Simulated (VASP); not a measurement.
# B (P6/mmm) in VASP: further runs

B is run at these levels: RPBE; tasks: single point.

All numbers are computed with VASP 6.6.1; they aren't measurements. Logs are shortened: lines on timing, memory, paths and dates and some standing lists are left out, and cuts for length are marked.

## 1. The cell of the first run

The structure is hexagonal, space group P6/mmm (No. 191). The conventional cell has a = 2.878 Å, b = 2.878 Å, c = 2.843 Å, α = 90.00°, β = 90.00°, γ = 120.00°. Within 2.9 Å of B (site symmetry 6/mmm) lie 20 B at 2.19 to 2.88 Å. Within 2.2 Å of B (site symmetry -6m2) lie 9 B at 1.66 to 2.19 Å.

## 2. Single point, RPBE

Input file INCAR:

```
SYSTEM = B
ALGO     = Normal         ! electronic algorithm
EDIFF    = 1E-6           ! SCF threshold, eV
ENCUT    = 520            ! plane-wave cutoff, eV
GGA      = RP             ! functional
ISIF     = 2              ! what is computed and relaxed
ISMEAR   = -1             ! smearing method
LASPH    = .TRUE.         ! aspherical terms in the spheres
LCHARG   = .TRUE.         ! write CHGCAR
LELF     = .TRUE.         ! ELF
LREAL    = .FALSE.        ! projectors in reciprocal space
LVHAR    = .TRUE.       
LWAVE    = .FALSE.        ! write WAVECAR
NBANDS   = 12             ! bands
NELM     = 80             ! most SCF steps
PREC     = Accurate       ! precision mode
SIGMA    = 0.1            ! smearing width, eV
```

Input file KPOINTS:

```
k-points
0
G
  11 11 15
  0 0 0
```

Input file POSCAR:

```
B
1.0
    2.8783155179      0.0000000000      0.0000000000
   -1.4391577590      2.4926943586      0.0000000000
    0.0000000000      0.0000000000      2.8427084702
B
3
Direct
    1.0000000000      0.0000000000      0.0000000000
    0.3333333333      0.6666666667      0.5000000000
    0.6666666667      0.3333333333      0.5000000000
```

Potentials or basis: VASP PAW PBE potentials, release 64 (B).

Launch:

```sh
$ cat potpaw_PBE.64/B/POTCAR > POTCAR
$ mpirun -np 1 vasp_std > vasp.out
```

OUTCAR:

```text
SYSTEM = B
   EDIFF = 1E-6
   ENCUT = 520
   GGA = RP
   ISIF = 2
   ISMEAR = -1
   LASPH = .TRUE.
   LREAL = .FALSE.
   NELM = 80
   PREC = Accurate

 ion  position               nearest neighbor table
   1  0.000  0.000  0.000-
   2  0.333  0.667  0.500-   3 1.66   3 1.66   3 1.66
   3  0.667  0.333  0.500-   2 1.66   2 1.66   2 1.66

  LATTYP: Found a hexagonal cell.
 ALAT       =     2.8783155179
 C/A-ratio  =     0.9876292062

  Lattice vectors:

 A1 = (   2.8783155179,   0.0000000000,   0.0000000000)
 A2 = (  -1.4391577590,   2.4926943586,   0.0000000000)
 A3 = (   0.0000000000,   0.0000000000,   2.8427084702)

Analysis of symmetry for initial positions (statically):
=====================================================================
 Subroutine PRICEL returns:
 Original cell was already a primitive cell.

 Routine SETGRP: Setting up the symmetry group for a
 hexagonal supercell.

 Subroutine GETGRP returns: Found 24 space group operations
 (whereof 24 operations were pure point group operations)
 out of a pool of 24 trial point group operations.

The static configuration has the point symmetry D_6h.

Analysis of symmetry for dynamics (positions and initial velocities):
=====================================================================
 Subroutine PRICEL returns:
 Original cell was already a primitive cell.

 Routine SETGRP: Setting up the symmetry group for a
 hexagonal supercell.

 Subroutine GETGRP returns: Found 24 space group operations
 (whereof 24 operations were pure point group operations)
 out of a pool of 24 trial point group operations.

The dynamic configuration has the point symmetry D_6h.

 Subroutine INISYM returns: Found 24 space group operations
 (whereof 24 operations are pure point group operations),
 and found     1 'primitive' translations

----------------------------------------------------------------------------------------

                                     Primitive cell

  volume of cell :      20.3958

  direct lattice vectors                    reciprocal lattice vectors
     2.878315518  0.000000000  0.000000000     0.347425428  0.200586164  0.000000000
    -1.439157759  2.492694359  0.000000000     0.000000000  0.401172328  0.000000000
     0.000000000  0.000000000  2.842708470     0.000000000  0.000000000  0.351777191

  length of vectors
     2.878315518  2.878315518  2.842708470     0.401172328  0.401172328  0.351777191
[... 86 lines left out ...]
   NSW    =      0    number of steps for IOM
   IBRION =     -1    ionic relax: 0-MD 1-quasi-New 2-CG
   NFREE  =      0    steps in history (QN), initial steepest desc. (CG)
   ISIF   =      2    stress and relaxation
   ISYM   =      2    0-nonsym 1-usesym 2-fastsym
   POTIM  = 0.5000    time-step for ionic-motion
   TEBEG  =    0.0;   TEEND  =   0.0 temperature during run
   PSTRESS=    0.0 pullay stress
   NELECT =       9.0000    total number of electrons
   NUPDOWN=      -1.0000    fix difference up-down
   EMIN   =  10.00;   EMAX   =-10.00  energy-range for DOS
   EFERMI =   0.00;   METHOD = LEGACY
   ISMEAR =    -1;   SIGMA  =   0.10  broadening in eV -4-tet -1-fermi 0-gaus
   EFERMI_NEDOS =   21; number of points for ismear=-14 and -15
   IALGO  =     38    algorithm
   IMIX   =      4    mixing-type and parameters
     AMIX     =   0.40;   BMIX     =  1.00
     AMIX_MAG =   1.60;   BMIX_MAG =  1.00
  volume/ion in A,a.u.               =       6.80        45.88
  Fermi-wavevector in a.u.,A,eV,Ry     =   1.246357  2.355273 21.135365  1.553405
  Thomas-Fermi vector in A             =   2.380538
   LORBIT       =      0    0 simple, 1 ext, 2 COOP (PROOUT), +10 PAW based schemes
   GGA     = RP    functional components
   LHFCALC =     F    Hartree Fock is set to
   AEXX    =    0.0000 exact exchange contribution
   IVDW    =     0    specifies the selected vdW correction
   LEPSILON=     F    determine dielectric tensor
   LRPA    =     F    only Hartree local field effects (RPA)
 non-spin polarized calculation
  energy-cutoff  :      520.00
  volume of cell :       20.40
 maximum number of plane-waves:       575
 NGX is ok and might be reduce to    24
   NGX = 11   NGY = 11   NGZ = 11

 number of electron       9.0000000 magnetization

 Free energy of the ion-electron system (eV)
  ---------------------------------------------------
  ext. energy  EPLUGINS =         0.00000000
  ---------------------------------------------------
  free energy    TOTEN  =       -16.16254923 eV

  energy without entropy =      -16.14997740  energy(sigma->0) =      -16.15626332

 E-fermi :   8.0987     XC(G=0): -12.2631

 val. band max:        8.0804594265   @ k =   0.1818   0.0909   0.4667
 cond. band min:       8.1122940402   @ k =   0.2727   0.2727   0.0667
 fundamental gap:      0.0318346137
 Fermi energy:         8.0987106156

 k-point     1 :       0.0000    0.0000    0.0000
  band No.  band energies     occupation
      1      -8.7732      2.00000
      2       3.8684      2.00000
      3       7.0348      1.99995
      4       7.0348      1.99995
      5       8.9697      0.00033
      6       8.9697      0.00033
      7      10.0840      0.00000
      8      17.4133      0.00000
      9      17.4994      0.00000
     10      18.9283      0.00000
     11      20.2963      0.00000
     12      21.7408      0.00000
[... 331 lines left out ...]
 k-point    24 :       0.1818    0.0909    0.0667
  band No.  band energies     occupation
      1      -7.5978      2.00000
      2       2.3272      2.00000
      3       3.4873      2.00000
      4       4.6326      2.00000
      5      10.3877      0.00000
      6      11.5865      0.00000
      7      12.6012      0.00000
      8      15.4732      0.00000
      9      16.8081      0.00000
     10      18.4195      0.00000
     11      19.6628      0.00000
     12      22.4401      0.00000

 [... further k-points ...]
[... 5 lines left out ...]
  --------------------------------------------------------------------------------------
  -------------------------------------------------------------------------------------
  Total       -0.0145443     -0.0145443     -0.0301159      0.0000000     -0.0000000      0.0000000
  in kB       -1.1425218     -1.1425218     -2.3657370      0.0000000     -0.0000000      0.0000000
  external PRESSURE =      -1.5502602 kB  Pullay stress =       0.0000000 kB

 VOLUME and BASIS-vectors are now :
 -----------------------------------------------------------------------------
  energy-cutoff  :      520.00
  volume of cell :       20.40
      direct lattice vectors                 reciprocal lattice vectors
     2.878315518  0.000000000  0.000000000     0.347425428  0.200586164  0.000000000
    -1.439157759  2.492694359  0.000000000     0.000000000  0.401172328  0.000000000
     0.000000000  0.000000000  2.842708470     0.000000000  0.000000000  0.351777191

 POSITION                                       TOTAL-FORCE (eV/Angst)
 -----------------------------------------------------------------------------------
      0.00000      0.00000      0.00000        -0.000000      0.000000      0.000000
     -0.00000      1.66180      1.42135         0.000000     -0.000000     -0.000000
      1.43916      0.83090      1.42135         0.000000      0.000000      0.000000
 -----------------------------------------------------------------------------------
    total drift:                                0.000000     -0.000000      0.000000

  FREE ENERGIE OF THE ION-ELECTRON SYSTEM (eV)
  ---------------------------------------------------
  free  energy   TOTEN  =       -16.1625492310 eV

  energy  without entropy=      -16.1499774000  energy(sigma->0) =      -16.15626332
```

OSZICAR:

```text
N       E                     dE             d eps       ncg     rms          rms(c)
DAV:   1     0.813376277206E+01    0.81338E+01   -0.44312E+03  3072   0.664E+02
DAV:   2    -0.164531404794E+02   -0.24587E+02   -0.23267E+02  3896   0.129E+02
DAV:   3    -0.170902001301E+02   -0.63706E+00   -0.63364E+00  3884   0.161E+01
DAV:   4    -0.170910871142E+02   -0.88698E-03   -0.88636E-03  3396   0.604E-01
DAV:   5    -0.170910877249E+02   -0.61066E-06   -0.61115E-06  3760   0.148E-02    0.539E+00
DAV:   6    -0.162182871482E+02    0.87280E+00   -0.21441E+00  3488   0.642E+00    0.243E+00
DAV:   7    -0.161666106851E+02    0.51676E-01   -0.25013E-01  3656   0.259E+00    0.113E+00
DAV:   8    -0.161629684996E+02    0.36422E-02   -0.17818E-02  3328   0.824E-01    0.142E-01
DAV:   9    -0.161626105341E+02    0.35797E-03   -0.39771E-03  3436   0.277E-01    0.440E-02
DAV:  10    -0.161625508182E+02    0.59716E-04   -0.48219E-04  3392   0.115E-01    0.776E-03
DAV:  11    -0.161625487620E+02    0.20562E-05   -0.13127E-05  3608   0.212E-02    0.437E-03
DAV:  12    -0.161625492310E+02   -0.46900E-06   -0.53385E-07  1940   0.608E-03
   1 F= -.16162549E+02 E0= -.16156263E+02  d E =-.125718E-01
```

stdout:

```text
POSCAR found type information on POSCAR B
 POSCAR found :  1 types and       3 ions
 scaLAPACK will be used
 -----------------------------------------------------------------------------
|                                                                             |
|                                                                             |
|     You enforced a specific xc type in the INCAR file but a different       |
|     I HOPE YOU KNOW WHAT YOU ARE DOING!                                     |
|                                                                             |
 -----------------------------------------------------------------------------

 LDA part: xc-table for (Slater+PW92), standard interpolation
 POSCAR, INCAR and KPOINTS ok, starting setup
 FFT: planning ... GRIDC
 FFT: planning ... GRID_SOFT
 FFT: planning ... GRID
 WAVECAR not read
 entering main loop
```

It took 47 s on 1 thread of AMD EPYC 7R13, shared host; peak memory 0.12 GiB.

Results:

```yaml
Free_energy: -16.1625 eV
Pressure: -0.2 GPa
```

Levels at points of the mesh, in eV from the Fermi level:
| k point | band 2 | band 3 | band 4 | band 5 | band 6 | band 7 |
| --- | --- | --- | --- | --- | --- | --- |
| (0.00, 0.00, 0.00) | -4.23 | -1.06 | -1.06 | 0.87 | 0.87 | 1.99 |

Caveat: the PAW data sets were made with another functional, which shifts forces and pressure a little.

## 3. Single point, RPBE (volume scaled by 0.88)

Input file INCAR:

```
SYSTEM = B
PREC = Accurate ; ENCUT = 520
EDIFF = 1E-7 ; ISMEAR = -1
SIGMA = 0.1 ; LREAL = .False.
LASPH = .True. ; NELM = 100
ALGO = Normal ; ISIF = 2
LWAVE = .False. ; LCHARG = .False.
GGA = RP ; NBANDS = 12
```

Input file KPOINTS:

```
regular mesh
0
Gamma
  14 14 12
  0 0 0
```

Input file POSCAR:

```
B
1.0
    2.7582436255      0.0000000000      0.0000000000
   -1.3791218127      2.3887090495      0.0000000000
    0.0000000000      0.0000000000      2.7241219624
B
3
Direct
    1.0000000000      0.0000000000      0.0000000000
    0.3333333333      0.6666666667      0.5000000000
    0.6666666667      0.3333333333      0.5000000000
```

Potentials or basis: VASP PAW PBE potentials, release 64 (B).

Launch:

```sh
$ cat potpaw_PBE.64/B/POTCAR > POTCAR
$ mpirun -np 1 vasp_std > vasp.out
```

It took 51 s on 1 thread of AMD EPYC 7R13, shared host; peak memory 0.11 GiB.

It converged, with:

- Free energy: -15.9137 eV
- Pressure: 35.5 GPa

Stress tensor (GPa, compression positive):
```
42.35  0.00  0.00
 0.00 42.35  0.00
 0.00  0.00 21.83
```

Levels at points of the mesh, in eV from the Fermi level:
```
           k point  band 1  band 2  band 3  band 4  band 5  band 6  band 7  band 8
(0.00, 0.00, 0.00)  -18.15   -4.71   -1.13   -1.13    0.90    0.90    2.88   10.29
(0.50, 0.00, 0.00)  -13.26  -12.86   -5.98    1.13    1.59    2.12    5.58    6.50
(0.00, 0.00, 0.50)  -14.76  -13.31   -0.12   -0.12    4.25    4.25    7.00    7.00
(0.50, 0.00, 0.50)  -10.89   -8.88   -8.50   -6.68   -3.56    1.61    4.60    4.98
```

Caveat: the PAW data sets were made with another functional, which shifts forces and pressure a little.

## 4. Single point, RPBE (volume scaled by 0.92)

Input file INCAR:

```
SYSTEM = B
  ALGO = Normal
  EDIFF = 1E-7
  ENCUT = 520
  GGA = RP
  ISIF = 2
  ISMEAR = -1
  LASPH = .TRUE.
  LCHARG = .FALSE.
  LREAL = .FALSE.
  LWAVE = .FALSE.
  NBANDS = 12
  NELM = 80
  PREC = Accurate
  SIGMA = 0.1
```

Input file KPOINTS:

```
k-points
0
G
  14 14 12
  0 0 0
```

Input file POSCAR:

```
B
1.0
    2.7994175110      0.0000000000      0.0000000000
   -1.3997087555      2.4243666804      0.0000000000
    0.0000000000      0.0000000000      2.7647864943
B
3
Direct
    1.0000000000      0.0000000000      0.0000000000
    0.3333333333      0.6666666667      0.5000000000
    0.6666666667      0.3333333333      0.5000000000
```

Launch:

```sh
$ cat potpaw_PBE.64/B/POTCAR > POTCAR
$ mpirun -np 1 vasp_std > vasp.out
```

Wall time 60 s (1 thread of AMD EPYC 7R13, shared host); peak memory 0.12 GiB.

The run converged. Its results:

```
Free energy : -16.0584 eV
Pressure    : 21.3 GPa
```

Stress tensor (GPa, compression positive):
```
25.61  0.00  0.00
 0.00 25.61  0.00
 0.00  0.00 12.67
```

Levels at points of the mesh, in eV from the Fermi level:
| k point | band 2 | band 3 | band 4 | band 5 | band 6 | band 7 |
| --- | --- | --- | --- | --- | --- | --- |
| (0.00, 0.00, 0.00) | -4.51 | -1.08 | -1.08 | 0.92 | 0.92 | 2.60 |
| (0.50, 0.00, 0.00) | -12.51 | -5.75 | 1.13 | 1.59 | 1.86 | 5.34 |
| (0.00, 0.00, 0.50) | -12.89 | -0.13 | -0.13 | 4.12 | 4.12 | 6.87 |
| (0.50, 0.00, 0.50) | -8.75 | -8.14 | -6.54 | -3.43 | 1.61 | 4.34 |

Caveat: the PAW data sets were made with another functional, which shifts forces and pressure a little.

## 5. Overview

| cell | k mesh | gap on the mesh (eV) | pressure (GPa) |
| --- | --- | --- | --- |
| a = 2.878, b = 2.878, c = 2.843 Å, angles 90.0, 90.0, 120.0°, 3 atoms | 11 × 11 × 15 | none | -0.2 |
| a = 2.758, b = 2.758, c = 2.724 Å, angles 90.0, 90.0, 120.0°, 3 atoms | 14 × 14 × 12 | none | 35.5 |
| a = 2.799, b = 2.799, c = 2.765 Å, angles 90.0, 90.0, 120.0°, 3 atoms | 14 × 14 × 12 | none | 21.3 |

Alike in all rows: task single point; level RPBE; potentials or basis VASP PAW PBE potentials, release 64 (B); no spin polarisation; cutoff (eV) 520; smearing fermi-dirac 0.1 eV.

Caveats: the PAW data sets were made with another functional, which shifts forces and pressure a little.

Total energies depend on the potentials used, so only differences within one code and one set of settings carry meaning.
